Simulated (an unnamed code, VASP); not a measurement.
One calculation of BeZn9Cd2S12, two programs

```
Be S Zn Cd
1.0
    -5.47764   -5.44141    0.01200
    -0.01193    5.44134    5.47709
    -5.48782    5.46358   -5.48740
Be S Zn Cd
1 12 9 2
Direct
  0.33248 0.66509 0.66745
  0.34394 0.17098 0.91315
  0.82655 0.17095 0.91345
  0.66531 0.33204 0.58959
  0.17665 0.35471 0.59248
  0.48787 0.50972 0.23902
  0.01950 0.50865 0.23937
  0.33229 0.66524 0.89254
  0.82654 0.65357 0.91318
  0.64290 0.82090 0.59251
  0.17723 0.82016 0.59236
  0.48888 0.97795 0.23936
  0.99912 0.99846 0.28273
  0.49546 0.99100 0.99021
  0.83241 0.16519 0.66643
  0.33129 0.16465 0.66611
  0.16989 0.34080 0.34306
  0.49534 0.50219 0.98989
  0.00648 0.50203 0.99022
  0.83269 0.66603 0.66612
  0.65678 0.82765 0.34311
  0.17064 0.82690 0.34287
  0.99922 0.99831 0.01735
  0.66513 0.33234 0.32354
```

Alike in both runs: task relaxation of cell and atoms; functional PBE; k mesh 3 × 3 × 2; occupations gaussian, width 0.1 eV; no spin polarisation.

|  | VASP | unnamed code |
| --- | --- | --- |
| version | VASP 6.6.1 | unnamed code |
| potentials or method | VASP PAW PBE potentials, release 64 (Be, S, Zn, Cd) | scalar-relativistic, plane waves, PAW |
| plane-wave cutoff (eV) | 600 | 420 |
| valence electrons in the cell | 206 | 222 |

|  | VASP | unnamed code | unnamed code less VASP |
| --- | --- | --- | --- |
| gap on the k mesh at the Fermi level, each at its own relaxed structure (eV) | 1.89 | 1.91 | +0.021 |
| relaxed volume (Å³/atom) | 20.58 | 20.51 | -0.077 |
| relaxed length of the cell vector where the two differ most in proportion (Å) | 9.499 | 9.484 | -0.0145 |

VASP's potentials hold 206 valence electrons a cell and the unnamed code's 222, so a difference there can come from the potentials and not from the codes.

Run times:

- unnamed code: 83 s of wall time on 4 threads of an Arm Neoverse V1, started by `dft run input.yaml --threads 4 --pin off --max-ram 9216MiB --backend cpu --events-out ev --progress --plain --runs-dir out`.

Each time is that of a single run on a shared host, so it is rough. The unnamed code's time covers its whole relaxation, of 3 steps. The unnamed code was a development build. These times show the scale of the cost.
